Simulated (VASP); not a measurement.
# HfSeS in VASP: notebook

The runs below take HfSeS through single point, with PBE+D3(BJ).

Program: VASP 6.6.1. These are calculated values, not measurements. Logs are shortened: lines on timing, memory, paths and dates and some standing lists are left out, and cuts for length are marked.

**1. The cell of the first run**

The cell holds a slab with vacuum, 3 atoms: a = 3.859 Å, b = 3.859 Å, c = 32.000 Å, α = 90.00°, β = 90.00°, γ = 120.00°.

**2. Single point, PBE+D3(BJ)**

File INCAR:

```
SYSTEM = HfSeS
PREC     = Accurate       ! precision mode
ENCUT    = 400            ! plane-wave cutoff, eV
EDIFF    = 1E-6           ! SCF threshold, eV
ISMEAR   = 0              ! smearing method
SIGMA    = 0.02           ! smearing width, eV
LREAL    = .False.        ! projectors in reciprocal space
LASPH    = .True.         ! aspherical terms in the spheres
NELM     = 120            ! most SCF steps
ALGO     = Normal         ! electronic algorithm
ISIF     = 2              ! what is computed and relaxed
LWAVE    = .False.        ! write WAVECAR
LCHARG   = .True.         ! write CHGCAR
LDIPOL   = .True.       
IDIPOL   = 3            
DIPOL    = 0.5 0.5 0.500
GGA      = PE             ! functional
IVDW     = 12             ! dispersion correction
LELF     = .True.         ! ELF
LVHAR    = .True.       
LVACPOTAV= .True.       
NBANDS   = 18             ! bands
GGA_COMPAT= .False.      
NELMDL   = -8
```

File KPOINTS:

```
Automatic mesh
0
Gamma
  9 9 1
  0 0 0
```

File POSCAR:

```
HfSeS
1.0
    3.8590000000      0.0000000000      0.0000000000
   -1.9295000000      3.3419920332      0.0000000000
    0.0000000000      0.0000000000     32.0000000000
Hf S Se
1 1 1
Direct
    0.0000000000      0.0000000000      0.5023532177
    0.3333333333      0.6666666667      0.5451900676
    0.6666666667      0.3333333333      0.4523775676
```

Potentials or basis: VASP PAW PBE potentials, release 64 (Hf_pv, S, Se).

Run with:

```bash
$ cat potpaw_PBE.64/Hf_pv/POTCAR potpaw_PBE.64/S/POTCAR potpaw_PBE.64/Se/POTCAR > POTCAR
$ mpirun -np 1 vasp_std > vasp.out
```

OUTCAR:

```text
SYSTEM = HfSeS
   PREC = Accurate
   ENCUT = 400
   EDIFF = 1E-6
   ISMEAR = 0
   LREAL = .False.
   LASPH = .True.
   NELM = 120
   ISIF = 2
   GGA = PE
   IVDW = 12
   NELMDL = -8
 IVDW          = 12

 ion  position               nearest neighbor table
   1  0.000  0.000  0.502-   2 2.62   2 2.62   2 2.62   3 2.74   3 2.74   3 2.74
   2  0.333  0.667  0.545-   1 2.62   1 2.62   1 2.62
   3  0.667  0.333  0.452-   1 2.74   1 2.74   1 2.74

  LATTYP: Found a hexagonal cell.
 ALAT       =     3.8590000000
 C/A-ratio  =     8.2923037056

  Lattice vectors:

 A1 = (   3.8590000000,   0.0000000000,   0.0000000000)
 A2 = (  -1.9295000000,   3.3419920332,   0.0000000000)
 A3 = (   0.0000000000,   0.0000000000,  32.0000000000)

Analysis of symmetry for initial positions (statically):
=====================================================================
 Subroutine PRICEL returns:
 Original cell was already a primitive cell.

 Routine SETGRP: Setting up the symmetry group for a
 hexagonal supercell.

 Subroutine GETGRP returns: Found  6 space group operations
 (whereof  6 operations were pure point group operations)
 out of a pool of 24 trial point group operations.

The static configuration has the point symmetry C_3v.

Analysis of symmetry for dynamics (positions and initial velocities):
=====================================================================
 Subroutine PRICEL returns:
 Original cell was already a primitive cell.

 Routine SETGRP: Setting up the symmetry group for a
 hexagonal supercell.

 Subroutine GETGRP returns: Found  6 space group operations
 (whereof  6 operations were pure point group operations)
 out of a pool of 24 trial point group operations.

The dynamic configuration has the point symmetry C_3v.

 Subroutine INISYM returns: Found  6 space group operations
 (whereof  6 operations are pure point group operations),
 and found     1 'primitive' translations

----------------------------------------------------------------------------------------

                                     Primitive cell

  volume of cell :     412.6959

  direct lattice vectors                    reciprocal lattice vectors
     3.859000000  0.000000000  0.000000000     0.259134491  0.149611368  0.000000000
    -1.929500000  3.341992033  0.000000000     0.000000000  0.299222736  0.000000000
     0.000000000  0.000000000 32.000000000     0.000000000  0.000000000  0.031250000

  length of vectors
     3.859000000  3.859000000 32.000000000     0.299222736  0.299222736  0.031250000

  position of ions in fractional coordinates (direct lattice)
     0.000000000  0.000000000  0.502353218
     0.333333333  0.666666667  0.545190068
     0.666666667  0.333333333  0.452377568

  ion indices of the primitive-cell ions
   primitive index   ion index
                 1           1
                 2           2
                 3           3

----------------------------------------------------------------------------------------

 KPOINTS: Automatic mesh

Automatic generation of k-mesh.
 Grid dimensions read from file:
 generate k-points for:    9    9    1

 Generating k-lattice:

  Cartesian coordinates                     Fractional coordinates (reciprocal lattice)
     0.028792721  0.016623485  0.000000000     0.111111111  0.000000000  0.000000000
     0.000000000  0.033246971  0.000000000     0.000000000  0.111111111  0.000000000
     0.000000000  0.000000000  0.031250000     0.000000000  0.000000000  1.000000000

  Length of vectors
     0.033246971  0.033246971  0.031250000

  Shift w.r.t. Gamma in fractional coordinates (k-lattice)
     0.000000000  0.000000000  0.000000000

 Subroutine IBZKPT returns following result:
 ===========================================

 Found     12 irreducible k-points:

 Following reciprocal coordinates:
            Coordinates               Weight
  0.000000  0.000000  0.000000      1.000000
  0.111111  0.000000  0.000000      6.000000
  0.222222  0.000000  0.000000      6.000000
  0.333333  0.000000  0.000000      6.000000
  0.444444  0.000000  0.000000      6.000000
  0.111111  0.111111  0.000000      6.000000
  0.222222  0.111111  0.000000     12.000000
  0.333333  0.111111  0.000000     12.000000
  0.444444  0.111111  0.000000      6.000000
  0.222222  0.222222  0.000000      6.000000
  0.333333  0.222222  0.000000     12.000000
  0.333333  0.333333  0.000000      2.000000
   k-points           NKPTS =     12   k-points in BZ     NKDIM =     12   number of bands    NBANDS=     18
   number of dos      NEDOS =    301   number of ions     NIONS =      3
   total plane-waves  NPLWV = 164640
   dimension x,y,z NGX =    28 NGY =   28 NGZ =  210
   dimension x,y,z NGXF=    56 NGYF=   56 NGZF=  420
   ions per type =               1   1   1
   NGX,Y,Z   is equivalent  to a cutoff of  12.06, 12.06, 10.91 a.u.
   NGXF,Y,Z  is equivalent  to a cutoff of  24.12, 24.12, 21.82 a.u.
 SYSTEM =  HfSeS
   PREC   = accura    normal or accurate (medium, high low for compatibility)
   ISTART =      0    job   : 0-new  1-cont  2-samecut
   ICHARG =      2    charge: 1-file 2-atom 10-const
   ISPIN  =      1    spin polarized calculation?
   LNONCOLLINEAR =      F non collinear calculations
   LSORBIT =      F    spin-orbit coupling
   LASPH  =      T    aspherical Exc in radial PAW
   ENCUT  =  400.0 eV  29.40 Ry    5.42 a.u.   6.29  6.29 52.18*2*pi/ulx,y,z
   NELM   =    120;   NELMIN=  2; NELMDL= -8     # of ELM steps
   EDIFF  = 0.1E-05   stopping-criterion for ELM
   LREAL  =      F    real-space projection
   EDIFFG = 0.1E-04   stopping-criterion for IOM
   NSW    =      0    number of steps for IOM
   IBRION =     -1    ionic relax: 0-MD 1-quasi-New 2-CG
   NFREE  =      0    steps in history (QN), initial steepest desc. (CG)
   ISIF   =      2    stress and relaxation
   ISYM   =      2    0-nonsym 1-usesym 2-fastsym
   POTIM  = 0.5000    time-step for ionic-motion
   TEBEG  =    0.0;   TEEND  =   0.0 temperature during run
   PSTRESS=    0.0 pullay stress
   NELECT =      22.0000    total number of electrons
   NUPDOWN=      -1.0000    fix difference up-down
   EMIN   =  10.00;   EMAX   =-10.00  energy-range for DOS
   EFERMI =   0.00;   METHOD = LEGACY
   ISMEAR =     0;   SIGMA  =   0.02  broadening in eV -4-tet -1-fermi 0-gaus
   EFERMI_NEDOS =   21; number of points for ismear=-14 and -15
   IALGO  =     38    algorithm
   IMIX   =      4    mixing-type and parameters
     AMIX     =   0.40;   BMIX     =  1.00
     AMIX_MAG =   1.60;   BMIX_MAG =  1.00
  volume/ion in A,a.u.               =     137.57       928.34
  Fermi-wavevector in a.u.,A,eV,Ry     =   0.616130  1.164317  5.164991  0.379616
  Thomas-Fermi vector in A             =   1.673748
   LORBIT       =      0    0 simple, 1 ext, 2 COOP (PROOUT), +10 PAW based schemes
   GGA     = PE    functional components
   LHFCALC =     F    Hartree Fock is set to
   AEXX    =    0.0000 exact exchange contribution
   IVDW    =    12    specifies the selected vdW correction
   LEPSILON=     F    determine dielectric tensor
   LRPA    =     F    only Hartree local field effects (RPA)
 non-spin polarized calculation
 Gauss-broadening in eV      SIGMA  =   0.02
  energy-cutoff  :      400.00
  volume of cell :      412.70
 maximum number of plane-waves:      7545
 NGX is ok and might be reduce to    28
   NGX = 13   NGY = 13   NGZ =105

 dipolmoment           0.000000      0.000000      0.000446 electrons x Angstroem

 number of electron      22.0000001 magnetization

 dipolmoment           0.000000      0.000000     -0.001373 electrons x Angstroem

 Free energy of the ion-electron system (eV)
  ---------------------------------------------------
  ext. energy  EPLUGINS =         0.00000000
  ---------------------------------------------------
  free energy    TOTEN  =       -21.81965832 eV

  energy without entropy =      -21.81965832  energy(sigma->0) =      -21.81965832

 E-fermi :  -4.3522     XC(G=0):  -2.0593

 val. band max:       -4.5151217824   @ k =   0.0000   0.0000   0.0000
 cond. band min:      -3.3143618122   @ k =   0.4444   0.0000   0.0000
 fundamental gap:      1.2007599701
 Fermi energy:        -4.3522152253

 k-point     1 :       0.0000    0.0000    0.0000
  band No.  band energies     occupation
      1     -35.7446      2.00000
      2     -35.6648      2.00000
      3     -35.6648      2.00000
      4     -17.1501      2.00000
      5     -16.0419      2.00000
      6      -8.2824      2.00000
[... 10 lines left out ...]
     17       0.6559      0.00000
     18       1.0306      0.00000

 k-point     2 :       0.1111    0.0000    0.0000
  band No.  band energies     occupation
      1     -35.7425      2.00000
      2     -35.6757      2.00000
      3     -35.6673      2.00000
      4     -17.0438      2.00000
      5     -16.0447      2.00000
      6      -8.1680      2.00000
[... 10 lines left out ...]
     17       0.5680      0.00000
     18       1.4375      0.00000

 k-point     3 :       0.2222    0.0000    0.0000
  band No.  band energies     occupation
      1     -35.7374      2.00000
      2     -35.7032      2.00000
      3     -35.6736      2.00000
      4     -16.7618      2.00000
      5     -16.0495      2.00000
      6      -7.9897      2.00000
[... 10 lines left out ...]
     17       1.4197      0.00000
     18       1.9226      0.00000

 k-point     4 :       0.3333    0.0000    0.0000
  band No.  band energies     occupation
      1     -35.7357      2.00000
      2     -35.7300      2.00000
      3     -35.6808      2.00000
      4     -16.4272      2.00000
      5     -16.0348      2.00000
      6      -8.3891      2.00000
[... 123 lines left out ...]
      4     -16.2641      2.00000
      5     -16.0353      2.00000
      6      -8.2665      2.00000
[... 10 lines left out ...]
     17       2.4649      0.00000
     18       2.7177      0.00000

 k-point    11 :       0.3333    0.2222    0.0000
  band No.  band energies     occupation
      1     -35.7428      2.00000
      2     -35.7259      2.00000
      3     -35.7082      2.00000
      4     -16.1340      2.00000
      5     -15.9653      2.00000
      6      -8.4795      2.00000
[... 10 lines left out ...]
     17       2.2289      0.00000
     18       2.9531      0.00000

 k-point    12 :       0.3333    0.3333    0.0000
  band No.  band energies     occupation
      1     -35.7301      2.00000
      2     -35.7275      2.00000
      3     -35.7249      2.00000
      4     -16.0907      2.00000
      5     -15.9389      2.00000
      6      -8.1949      2.00000
[... 10 lines left out ...]
     17       2.4471      0.00000
     18       3.6009      0.00000

------------------------ aborting loop because EDIFF is reached ----------------------------------------

 vacuum level on the upper side and lower side of the slab       (xc-potential included)        -0.119        -0.116

 Edisp (eV)   -0.65509

 E8    (eV) :    -0.3097

  FORCE on cell =-STRESS in cart. coord.  units (eV):
  Direction    XX          YY          ZZ          XY          YZ          ZX
  --------------------------------------------------------------------------------------
  -------------------------------------------------------------------------------------
  Total      -4.06140    -4.06140    -1.57823     0.00000     0.00000     0.00000
  in kB     -15.76726   -15.76726    -6.12703     0.00000     0.00000     0.00000
  external pressure =      -12.55 kB  Pullay stress =        0.00 kB

 VOLUME and BASIS-vectors are now :
 -----------------------------------------------------------------------------
  energy-cutoff  :      400.00
  volume of cell :      412.70
      direct lattice vectors                 reciprocal lattice vectors
     3.859000000  0.000000000  0.000000000     0.259134491  0.149611368  0.000000000
    -1.929500000  3.341992033  0.000000000     0.000000000  0.299222736  0.000000000
     0.000000000  0.000000000 32.000000000     0.000000000  0.000000000  0.031250000

 POSITION                                       TOTAL-FORCE (eV/Angst)
 -----------------------------------------------------------------------------------
      0.00000      0.00000     16.07530        -0.000000      0.000000      0.110669
     -0.00000      2.22799     17.44608         0.000000      0.000000     -0.583163
      1.92950      1.11400     14.47608        -0.000000      0.000000      0.472495
 -----------------------------------------------------------------------------------
    total drift:                                0.000000     -0.000000     -0.000092

  FREE ENERGIE OF THE ION-ELECTRON SYSTEM (eV)
  ---------------------------------------------------
  free  energy   TOTEN  =       -22.4747510988 eV

  energy  without entropy=      -22.4747510988  energy(sigma->0) =      -22.47475110

 vacuum level on the upper side and lower side of the slab         1.590         1.610
```

It took 2 min on 1 thread of Intel Xeon 8481C, shared host; peak memory 0.46 GiB.

What came out:

```yaml
Free_energy: -22.4748 eV
Largest_force: 0.583 eV/Å
Band_gap_on_the_k_mesh: 1.20 eV (least direct gap 1.72 eV)
Dispersion_energy_per_atom: -0.218 eV
Ionisation_potential_of_the_upper_face: 6.11 eV
```

Forces on the atoms (eV/Å):
```
Hf   0.000  0.000  0.111
S    0.000  0.000 -0.583
Se   0.000  0.000  0.472
```

Caveat: spin-orbit coupling is left out, which moves the levels of the heavy elements.

(Part 1 of 2 ends here.)
